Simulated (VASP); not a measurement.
# Ge: single point with r2SCAN

**What was measured.**

“Temperature-dependent photoluminescence in Ge: experiment and theory”, 2020, arxiv:2003.00143 reports, for a bulk crystal of Ge at 0 K: band gap 0.744 eV (indirect).

Crystal: Ge.

```
Ge
1.0
     0.00000    2.83586    2.83586
     2.83586    0.00000    2.83586
     2.83586    2.83586    0.00000
Ge
2
Direct
  0.00000 0.00000 0.00000
  0.25000 0.25000 0.25000
```

```json
{"Program": "VASP 6.6.1", "Task": "single point", "Functional": "r2SCAN", "Potentials or basis": "VASP PAW PBE potentials, release 64 (Ge_d)", "Cutoff": "550 eV", "k mesh": "6 × 6 × 6", "Occupations": "gaussian, width 0.01 eV", "Spin": "no spin polarisation"}
```

The pressure is 0.1 GPa and the band gap on the k mesh is 0.34 eV.

Levels at points of the mesh, in eV from the valence-band top:
| k point | band 12 | band 13 | band 14 | band 15 | band 16 | band 17 |
| --- | --- | --- | --- | --- | --- | --- |
| (0.00, 0.00, 0.00) | 0.00 | 0.00 | 0.00 | 0.33 | 2.71 | 2.71 |
| (0.50, 0.00, 0.00) | -7.83 | -1.47 | -1.47 | 0.42 | 3.99 | 3.99 |
| (0.50, 0.50, 0.00) | -9.19 | -3.20 | -3.20 | 0.98 | 0.98 | 10.04 |

It used 53 s of CPU time on 1 thread of Intel Xeon 8481C, on a shared host.

Against the measured gap of Ge, 0.744 eV (indirect; 0 K; “Temperature-dependent photoluminescence in Ge: experiment and theory”, 2020, arxiv:2003.00143), the calculated 0.34 eV is off by -0.41 eV. 3 values of this kind are on record (0.666 to 0.807 eV); this one was drawn at random among those near their median. Spin-orbit coupling on Ge is left out. The value is that of r2SCAN on a finite k mesh, which can miss the band edges, without temperature or zero-point motion.

Caveat: the PAW data sets were made with another functional, which shifts forces and pressure a little.
